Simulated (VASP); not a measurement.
Here is a VASP 6.6.1 calculation.

Contents of INCAR:

```
SYSTEM = Ag
PREC = Accurate ; ENCUT = 600
EDIFF = 1E-8 ; ISMEAR = -1
SIGMA = 0.1 ; LREAL = .False.
LASPH = .True. ; NELM = 60
ALGO = Normal ; ISIF = 3
LWAVE = .False. ; LCHARG = .True.
GGA = PS ; NBANDS = 18
IBRION = 6 ; NFREE = 2
POTIM = 0.015 ; NSW = 1
```

The input KPOINTS:

```
Automatic mesh
0
Gamma
  18 18 10
  0 0 0
```

POSCAR

```
Ag
1.0
    2.7999925748      0.0000000000      0.0000000000
   -1.3999962874      2.4248647002      0.0000000000
    0.0000000000      0.0000000000      4.5862154624
Ag
2
Direct
    0.3333333333      0.6666666667      0.2500000000
    0.6666666667      0.3333333333      0.7500000000
```

Potentials or basis: VASP PAW PBE potentials, release 64 (Ag).

Run with:

```sh
$ cat potpaw_PBE.64/Ag/POTCAR > POTCAR
$ mpirun -np 1 vasp_std > vasp.out
```

Q: What does it give for the Voigt bulk modulus?

A: 171 GPa.

Q: Estimate the highest phonon frequency at Γ.

A: 210 cm⁻¹.

Clamped-ion elastic tensor (GPa):
```
249 147 118   0   0   0
147 249 118   0   0   0
118 118 274   0   0   0
  0   0   0  35   0   0
  0   0   0   0  35   0
  0   0   0   0   0  51
```

Pressure term: the cell is under a pressure of 9.7 GPa, the mean of the first three numbers on OUTCAR's first "in kB" line. By the convention of its IBRION = 6 tables, VASP leaves the pressure out of the nine constants of the upper-left block (C11, C12, …, C33). The slopes of stress against strain, which give the moduli and decide stability, include it. So 9.7 GPa was added to those nine, and the others, such as C44, are unchanged. That makes C11 236 GPa in place of 227, and the Voigt bulk modulus 171 GPa in place of 161.

Caveat: the cell is under stress, which shifts elastic constants; the PAW data sets were made with another functional, which shifts forces and pressure a little.

Timing: the PBEsol elastic-constant run behind this (2 atoms in its input) took 97 min (wall time) on one MPI rank of virtual AMD Turin. The host was shared, so the time is rough.
